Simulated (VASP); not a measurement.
Set up this calculation in VASP 6.6.1, as the native input.

- Task: single point
- Functional: PBE
- Potentials or basis: VASP PAW PBE potentials, release 64 (Bi_d)
- Cutoff: 520 eV
- k mesh: 12 × 8 × 1
- Occupations: fermi-dirac, width 0.1 eV
- Spin: no spin polarisation
- Dipole correction: yes
- Further INCAR settings: ALGO = Normal; EDIFF = 1e-07; NBANDS = 38

The structure of Bi lies in POSCAR:

```
Bi
1.0
    3.5538908624      0.0000000000      0.0000000000
    0.0000000000      5.0259606567      0.0000000000
    0.0000000000      0.0000000000     21.3308000000
Bi
4
Direct
    0.2500000000      0.2500000000      0.3750436858
    0.7500000000      0.7500000000      0.4583478949
    0.2500000000      0.2500000000      0.5416521046
    0.7500000000      0.7500000000      0.6249563142
```

The input as run:

INCAR

```
SYSTEM = Bi
ALGO = Normal ; DIPOL = 0.5 0.5 0.500
EDIFF = 1E-7 ; ENCUT = 520
GGA = PE ; IDIPOL = 3
ISIF = 2 ; ISMEAR = -1
KPAR = 2 ; LASPH = .True.
LCHARG = .False. ; LDIPOL = .True.
LREAL = .False. ; LWAVE = .False.
NBANDS = 38 ; NELM = 80
PREC = Accurate ; SIGMA = 0.1
```

KPOINTS

```
k-points
0
Gamma
  12 8 1
  0 0 0
```

Potentials or basis: VASP PAW PBE potentials, release 64 (Bi_d).

Command:

```bash
$ cat potpaw_PBE.64/Bi_d/POTCAR > POTCAR
$ mpirun -np 2 vasp_std > vasp.out
```

It gave:

| Property | Result |
| --- | --- |
| Largest force | 0.382 eV/Å |
| Band gap on the k mesh | zero (bands 30 and 31 overlap by 1.37 eV) |

Caveat: spin-orbit coupling is left out, which moves the levels of the heavy elements.

Run time: 3.8 min on 2 MPI ranks on Intel(R) Xeon(R) Platinum 8488C (Sapphire Rapids), on a shared host, peak memory 0.65 GiB a rank.
